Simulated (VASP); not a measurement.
Here is a VASP 6.6.1 calculation.

INCAR

```
SYSTEM = Be2ZnSe
ALGO = Normal
EDIFF = 1E-6
ENCUT = 600
GGA = PE
GGA_COMPAT = .False.
ISIF = 2
ISMEAR = 0
LASPH = .True.
LCHARG = .True.
LELF = .True.
LREAL = .False.
LVHAR = .True.
LWAVE = .False.
NBANDS = 19
NELM = 120
PREC = Accurate
SIGMA = 0.2
```

KPOINTS

```
k-points
0
Gamma
  5 5 6
  0 0 0
```

File POSCAR:

```
Be2ZnSe
1.0
    2.8466170182     -3.8310655377      0.0000000000
    2.8466170182      3.8310655377      0.0000000000
    0.0000000000      0.0000000000      2.8374111125
Be Zn Se
2 1 1
Direct
    0.7589314758      0.2410685242      0.5000000000
    0.2410685242      0.7589314758      0.5000000000
    0.5000000000      0.5000000000      0.0000000000
    0.0000000000      0.0000000000      0.0000000000
```

Potentials or basis: VASP PAW PBE potentials, release 64 (Be, Zn, Se).

Command:

```bash
$ cat potpaw_PBE.64/Be/POTCAR potpaw_PBE.64/Zn/POTCAR potpaw_PBE.64/Se/POTCAR > POTCAR
$ mpirun -np 1 vasp_std > vasp.out
```

Question: Estimate the band gap on the k mesh.

Answer: Zero (bands 11 and 12 overlap by 2.14 eV).

Question: What does it give for the largest force?

Answer: 0.043 eV/Å.

Forces on the atoms (eV/Å):
```
Be   0.000 -0.043  0.000
Be   0.000  0.043  0.000
Zn   0.000  0.000  0.000
Se   0.000  0.000  0.000
```

Caveat: the k points lie up to 0.37 Å⁻¹ apart, too coarse for converged energies and pressures of a metal.

Run time: the PBE single point behind this (4 atoms in its input) took 39 s on one MPI rank of Intel Xeon (Emerald Rapids). The host was shared with other jobs, which can slow a run.
